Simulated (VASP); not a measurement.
# Li3Ag (Fm-3m) in VASP: single point with LDA

Aim: the single point of Li3Ag with LDA.

Everything below comes from runs of VASP 6.6.1. Logs are shortened: lines on timing, memory, paths and dates and some standing lists are left out, and cuts for length are marked.

**1. The cell of the first run**

It takes space group Fm-3m (No. 225, cubic). Conventional cell: a = 6.404 Å, b = 6.404 Å, c = 6.404 Å, α = 90.00°, β = 90.00°, γ = 90.00°. Li (site symmetry -43m) has 10 Li at 2.77 to 3.20 Å and 4 Ag at 2.77 Å within 3.7 Å. Li (site symmetry m-3m) has 8 Li at 2.77 Å and 6 Ag at 3.20 Å within 3.7 Å. Ag (site symmetry m-3m) has 14 Li at 2.77 to 3.20 Å within 3.7 Å.

**2. Single point, LDA**

Input file INCAR:

```
SYSTEM = Li3Ag
PREC = Accurate
ENCUT = 750
EDIFF = 1E-6
ISMEAR = 0
SIGMA = 0.1
LREAL = .False.
LASPH = .True.
NELM = 120
ALGO = Normal
ISIF = 2
LWAVE = .False.
LCHARG = .False.
GGA = CA
NBANDS = 18
GGA_COMPAT = .False.
```

Input file KPOINTS:

```
regular mesh
0
Gamma
  4 4 4
  0 0 0
```

Input file POSCAR:

```
Li3Ag
1.0
    0.0000000000      3.2019500000      3.2019500000
    3.2019500000      0.0000000000      3.2019500000
    3.2019500000      3.2019500000      0.0000000000
Li Ag
3 1
Direct
    0.2500000000      0.2500000000      0.2500000000
    0.7500000000      0.7500000000      0.7500000000
    0.5000000000      0.5000000000      0.5000000000
    0.0000000000      0.0000000000      0.0000000000
```

Potentials or basis: VASP PAW LDA potentials, release 64 (Li_sv, Ag).

The run is started by

```console
cat potpaw_LDA.64/Li_sv/POTCAR potpaw_LDA.64/Ag/POTCAR > POTCAR
mpirun -np 1 vasp_std > vasp.out
```

OUTCAR:

```text
SYSTEM = Li3Ag
   PREC = Accurate
   ENCUT = 750
   EDIFF = 1E-6
   ISMEAR = 0
   LREAL = .False.
   LASPH = .True.
   NELM = 120
   ISIF = 2
   GGA = CA

 ion  position               nearest neighbor table
   1  0.250  0.250  0.250-   4 2.77   4 2.77   4 2.77   4 2.77
   2  0.750  0.750  0.750-   4 2.77   4 2.77   4 2.77   4 2.77
   3  0.500  0.500  0.500-
   4  0.000  0.000  0.000-   2 2.77   2 2.77   2 2.77   1 2.77   2 2.77   1 2.77   1 2.77   1 2.77

  LATTYP: Found a face centered cubic cell.
 ALAT       =     6.4039000000

  Lattice vectors:

 A1 = (   0.0000000000,   3.2019500000,   3.2019500000)
 A2 = (   3.2019500000,   0.0000000000,   3.2019500000)
 A3 = (   3.2019500000,   3.2019500000,   0.0000000000)

Analysis of symmetry for initial positions (statically):
=====================================================================
 Subroutine PRICEL returns:
 Original cell was already a primitive cell.

 Routine SETGRP: Setting up the symmetry group for a
 face centered cubic supercell.

 Subroutine GETGRP returns: Found 48 space group operations
 (whereof 48 operations were pure point group operations)
 out of a pool of 48 trial point group operations.

The static configuration has the point symmetry O_h .

Analysis of symmetry for dynamics (positions and initial velocities):
=====================================================================
 Subroutine PRICEL returns:
 Original cell was already a primitive cell.

 Routine SETGRP: Setting up the symmetry group for a
 face centered cubic supercell.

 Subroutine GETGRP returns: Found 48 space group operations
 (whereof 48 operations were pure point group operations)
 out of a pool of 48 trial point group operations.

The dynamic configuration has the point symmetry O_h .

 Subroutine INISYM returns: Found 48 space group operations
 (whereof 48 operations are pure point group operations),
 and found     1 'primitive' translations

----------------------------------------------------------------------------------------

                                     Primitive cell

  volume of cell :      65.6559

  direct lattice vectors                    reciprocal lattice vectors
     0.000000000  3.201950000  3.201950000    -0.156154843  0.156154843  0.156154843
     3.201950000  0.000000000  3.201950000     0.156154843 -0.156154843  0.156154843
     3.201950000  3.201950000  0.000000000     0.156154843  0.156154843 -0.156154843

  length of vectors
     4.528241116  4.528241116  4.528241116     0.270468122  0.270468122  0.270468122

  position of ions in fractional coordinates (direct lattice)
     0.250000000  0.250000000  0.250000000
     0.750000000  0.750000000  0.750000000
     0.500000000  0.500000000  0.500000000
     0.000000000  0.000000000  0.000000000

  ion indices of the primitive-cell ions
   primitive index   ion index
                 1           1
                 2           2
                 3           3
                 4           4

----------------------------------------------------------------------------------------

 KPOINTS: regular mesh

Automatic generation of k-mesh.
 Grid dimensions read from file:
 generate k-points for:    4    4    4

 Generating k-lattice:

  Cartesian coordinates                     Fractional coordinates (reciprocal lattice)
    -0.039038711  0.039038711  0.039038711     0.250000000  0.000000000  0.000000000
     0.039038711 -0.039038711  0.039038711     0.000000000  0.250000000  0.000000000
     0.039038711  0.039038711 -0.039038711     0.000000000  0.000000000  0.250000000

  Length of vectors
     0.067617031  0.067617031  0.067617031

  Shift w.r.t. Gamma in fractional coordinates (k-lattice)
     0.000000000  0.000000000  0.000000000

 Subroutine IBZKPT returns following result:
 ===========================================

 Found      8 irreducible k-points:

 Following reciprocal coordinates:
            Coordinates               Weight
  0.000000  0.000000  0.000000      1.000000
  0.250000  0.000000  0.000000      8.000000
  0.500000  0.000000  0.000000      4.000000
  0.250000  0.250000  0.000000      6.000000
  0.500000  0.250000  0.000000     24.000000
 -0.250000  0.250000  0.000000     12.000000
  0.500000  0.500000  0.000000      3.000000
 -0.250000  0.500000  0.250000      6.000000
   k-points           NKPTS =      8   k-points in BZ     NKDIM =      8   number of bands    NBANDS=     18
   number of dos      NEDOS =    301   number of ions     NIONS =      4
   total plane-waves  NPLWV =  64000
   dimension x,y,z NGX =    40 NGY =   40 NGZ =   40
   dimension x,y,z NGXF=    80 NGYF=   80 NGZF=   80
   ions per type =               3   1
   NGX,Y,Z   is equivalent  to a cutoff of  14.69, 14.69, 14.69 a.u.
   NGXF,Y,Z  is equivalent  to a cutoff of  29.37, 29.37, 29.37 a.u.
 SYSTEM =  Li3Ag
   PREC   = accura    normal or accurate (medium, high low for compatibility)
   ISTART =      0    job   : 0-new  1-cont  2-samecut
   ICHARG =      2    charge: 1-file 2-atom 10-const
   ISPIN  =      1    spin polarized calculation?
   LNONCOLLINEAR =      F non collinear calculations
   LSORBIT =      F    spin-orbit coupling
   LASPH  =      T    aspherical Exc in radial PAW
   ENCUT  =  750.0 eV  55.12 Ry    7.42 a.u.  10.11 10.11 10.11*2*pi/ulx,y,z
   NELM   =    120;   NELMIN=  2; NELMDL= -5     # of ELM steps
   EDIFF  = 0.1E-05   stopping-criterion for ELM
   LREAL  =      F    real-space projection
   EDIFFG = 0.1E-04   stopping-criterion for IOM
   NSW    =      0    number of steps for IOM
   IBRION =     -1    ionic relax: 0-MD 1-quasi-New 2-CG
   NFREE  =      0    steps in history (QN), initial steepest desc. (CG)
   ISIF   =      2    stress and relaxation
   ISYM   =      2    0-nonsym 1-usesym 2-fastsym
   POTIM  = 0.5000    time-step for ionic-motion
   TEBEG  =    0.0;   TEEND  =   0.0 temperature during run
   PSTRESS=    0.0 pullay stress
   NELECT =      20.0000    total number of electrons
   NUPDOWN=      -1.0000    fix difference up-down
   EMIN   =  10.00;   EMAX   =-10.00  energy-range for DOS
   EFERMI =   0.00;   METHOD = LEGACY
   ISMEAR =     0;   SIGMA  =   0.10  broadening in eV -4-tet -1-fermi 0-gaus
   EFERMI_NEDOS =   21; number of points for ismear=-14 and -15
   IALGO  =     38    algorithm
   IMIX   =      4    mixing-type and parameters
     AMIX     =   0.40;   BMIX     =  1.00
     AMIX_MAG =   1.60;   BMIX_MAG =  1.00
  volume/ion in A,a.u.               =      16.41       110.77
  Fermi-wavevector in a.u.,A,eV,Ry     =   1.101523  2.081577 16.508672  1.213353
  Thomas-Fermi vector in A             =   2.237952
   LORBIT       =      0    0 simple, 1 ext, 2 COOP (PROOUT), +10 PAW based schemes
   GGA     = CA    functional components
   LHFCALC =     F    Hartree Fock is set to
   AEXX    =    0.0000 exact exchange contribution
   IVDW    =     0    specifies the selected vdW correction
   LEPSILON=     F    determine dielectric tensor
   LRPA    =     F    only Hartree local field effects (RPA)
 non-spin polarized calculation
 Gauss-broadening in eV      SIGMA  =   0.10
  energy-cutoff  :      750.00
  volume of cell :       65.66
 maximum number of plane-waves:      3119
   NGX = 21   NGY = 21   NGZ = 21

 number of electron      20.0000009 magnetization

 Free energy of the ion-electron system (eV)
  ---------------------------------------------------
  ext. energy  EPLUGINS =         0.00000000
  ---------------------------------------------------
  free energy    TOTEN  =       -10.50251719 eV

  energy without entropy =      -10.49511329  energy(sigma->0) =      -10.49881524

 E-fermi :   3.1384     XC(G=0):  -9.0273

 val. band max:        2.8201151658   @ k =  -0.2500   0.5000   0.2500
 cond. band min:       3.1521473120   @ k =   0.5000   0.5000   0.0000
 fundamental gap:      0.3320321462
 Fermi energy:         3.1384298200

 k-point     1 :       0.0000    0.0000    0.0000
  band No.  band energies     occupation
      1     -42.4119      2.00000
      2     -42.0387      2.00000
      3     -42.0278      2.00000
      4      -1.9967      2.00000
      5      -1.7297      2.00000
      6      -1.7297      2.00000
      7      -1.7297      2.00000
      8      -1.4936      2.00000
      9      -1.4936      2.00000
     10       6.9490      0.00000
     11       6.9490      0.00000
     12       6.9490      0.00000
     13       7.9867      0.00000
     14       7.9867      0.00000
     15       7.9867      0.00000
     16       9.5022      0.00000
     17       9.5022      0.00000
     18       9.5022      0.00000

 k-point     2 :       0.2500    0.0000    0.0000
  band No.  band energies     occupation
      1     -42.4111      2.00000
      2     -42.0375      2.00000
      3     -42.0296      2.00000
      4      -1.7788      2.00000
      5      -1.6844      2.00000
      6      -1.6844      2.00000
      7      -1.4997      2.00000
      8      -1.4997      2.00000
      9      -1.3747      2.00000
     10       3.5813      0.00000
     11       6.1738      0.00000
     12       6.1738      0.00000
     13       7.8993      0.00000
     14       7.8993      0.00000
     15       9.5814      0.00000
     16       9.9796      0.00000
     17      10.0733      0.00000
     18      10.0733      0.00000

 k-point     3 :       0.5000    0.0000    0.0000
  band No.  band energies     occupation
      1     -42.4102      2.00000
      2     -42.0342      2.00000
      3     -42.0336      2.00000
      4      -1.7820      2.00000
      5      -1.6981      2.00000
      6      -1.6981      2.00000
      7      -1.4401      2.00000
      8      -1.4401      2.00000
      9      -0.0507      2.00000
     10       1.0661      2.00000
     11       5.9966      0.00000
     12       5.9966      0.00000
     13       6.8231      0.00000
     14       6.8231      0.00000
     15       9.8139      0.00000
     16      10.3428      0.00000
     17      13.4376      0.00000
     18      13.4376      0.00000

 k-point     4 :       0.2500    0.2500    0.0000
  band No.  band energies     occupation
      1     -42.4108      2.00000
      2     -42.0374      2.00000
      3     -42.0299      2.00000
      4      -1.7282      2.00000
      5      -1.7076      2.00000
      6      -1.6085      2.00000
      7      -1.6085      2.00000
      8      -1.4503      2.00000
      9      -1.1696      2.00000
     10       4.3510      0.00000
     11       4.3510      0.00000
     12       5.2553      0.00000
     13       6.8408      0.00000
     14       8.1691      0.00000
     15      10.3046      0.00000
     16      10.3046      0.00000
     17      12.3108      0.00000
     18      12.3108      0.00000

 k-point     5 :       0.5000    0.2500    0.0000
  band No.  band energies     occupation
      1     -42.4100      2.00000
      2     -42.0354      2.00000
      3     -42.0326      2.00000
      4      -1.7509      2.00000
      5      -1.6463      2.00000
      6      -1.5743      2.00000
      7      -1.5580      2.00000
      8      -1.4328      2.00000
      9       0.0227      2.00000
     10       1.9416      2.00000
     11       3.7101      0.00000
     12       4.0406      0.00000
     13       7.3761      0.00000
     14       9.5194      0.00000
     15       9.8045      0.00000
     16      11.3569      0.00000
     17      12.4754      0.00000
     18      13.4289      0.00000

 k-point     6 :      -0.2500    0.2500    0.0000
  band No.  band energies     occupation
      1     -42.4102      2.00000
      2     -42.0358      2.00000
      3     -42.0320      2.00000
      4      -1.7198      2.00000
      5      -1.6383      2.00000
      6      -1.5770      2.00000
      7      -1.5634      2.00000
      8      -1.5222      2.00000
      9      -0.4984      2.00000
     10       2.7160      2.00000
     11       3.2635      0.07691
     12       5.3581      0.00000
     13       7.9175      0.00000
     14       9.2467      0.00000
     15       9.3540      0.00000
     16      10.7579      0.00000
     17      11.1144      0.00000
     18      12.6806      0.00000

 k-point     7 :       0.5000    0.5000    0.0000
  band No.  band energies     occupation
      1     -42.4097      2.00000
      2     -42.0362      2.00000
      3     -42.0320      2.00000
      4      -1.8391      2.00000
      5      -1.7268      2.00000
      6      -1.4494      2.00000
      7      -1.4494      2.00000
      8      -1.4066      2.00000
      9       0.7460      2.00000
     10       1.7744      2.00000
     11       3.1521      0.84618
     12       3.1521      0.84618
     13       6.6162      0.00000
     14       8.3463      0.00000
     15      13.3120      0.00000
     16      13.3120      0.00000
     17      13.4380      0.00000
     18      13.4380      0.00000

 k-point     8 :      -0.2500    0.5000    0.2500
  band No.  band energies     occupation
      1     -42.4097      2.00000
      2     -42.0341      2.00000
      3     -42.0341      2.00000
      4      -1.7031      2.00000
      5      -1.6079      2.00000
      6      -1.6079      2.00000
      7      -1.5233      2.00000
      8      -1.4492      2.00000
      9       0.6962      2.00000
     10       2.4228      2.00000
     11       2.4228      2.00000
     12       2.8201      1.99999
     13       8.6896      0.00000
     14       9.9872      0.00000
     15       9.9872      0.00000
     16      10.0772      0.00000
     17      13.3526      0.00000
     18      14.3940      0.00000

------------------------ aborting loop because EDIFF is reached ----------------------------------------

  FORCE on cell =-STRESS in cart. coord.  units (eV):
  Direction    XX          YY          ZZ          XY          YZ          ZX
  --------------------------------------------------------------------------------------
  -------------------------------------------------------------------------------------
  Total       -0.9710303     -0.9710303     -0.9710303      0.0000000      0.0000000     -0.0000000
  in kB      -23.6957110    -23.6957110    -23.6957110      0.0000000      0.0000000     -0.0000000
  external PRESSURE =     -23.6957110 kB  Pullay stress =       0.0000000 kB

 VOLUME and BASIS-vectors are now :
 -----------------------------------------------------------------------------
  energy-cutoff  :      750.00
  volume of cell :       65.66
      direct lattice vectors                 reciprocal lattice vectors
     0.000000000  3.201950000  3.201950000    -0.156154843  0.156154843  0.156154843
     3.201950000  0.000000000  3.201950000     0.156154843 -0.156154843  0.156154843
     3.201950000  3.201950000  0.000000000     0.156154843  0.156154843 -0.156154843

 POSITION                                       TOTAL-FORCE (eV/Angst)
 -----------------------------------------------------------------------------------
      1.60098      1.60098      1.60098        -0.000000     -0.000000      0.000000
      4.80293      4.80293      4.80293         0.000000      0.000000     -0.000000
      3.20195      3.20195      3.20195        -0.000000      0.000000     -0.000000
      0.00000      0.00000      0.00000        -0.000000      0.000000     -0.000000
 -----------------------------------------------------------------------------------
    total drift:                               -0.000000      0.000000      0.000000

  FREE ENERGIE OF THE ION-ELECTRON SYSTEM (eV)
  ---------------------------------------------------
  free  energy   TOTEN  =       -10.5025171929 eV

  energy  without entropy=      -10.4951132899  energy(sigma->0) =      -10.49881524
```

Run time: 16 s. Hardware: 1 thread of Intel Xeon 8481C, shared host; peak memory 0.19 GiB.

What came out:

- Free energy: -10.5025 eV
- Pressure: -2.4 GPa
- Band gap on the k mesh: zero (bands 10 and 11 overlap by 4.53 eV)

Caveat: the k points lie up to 0.42 Å⁻¹ apart, too coarse for converged energies and pressures of a metal.

The gap in the log of VASP goes by the Fermi energy; the results here count the filled bands.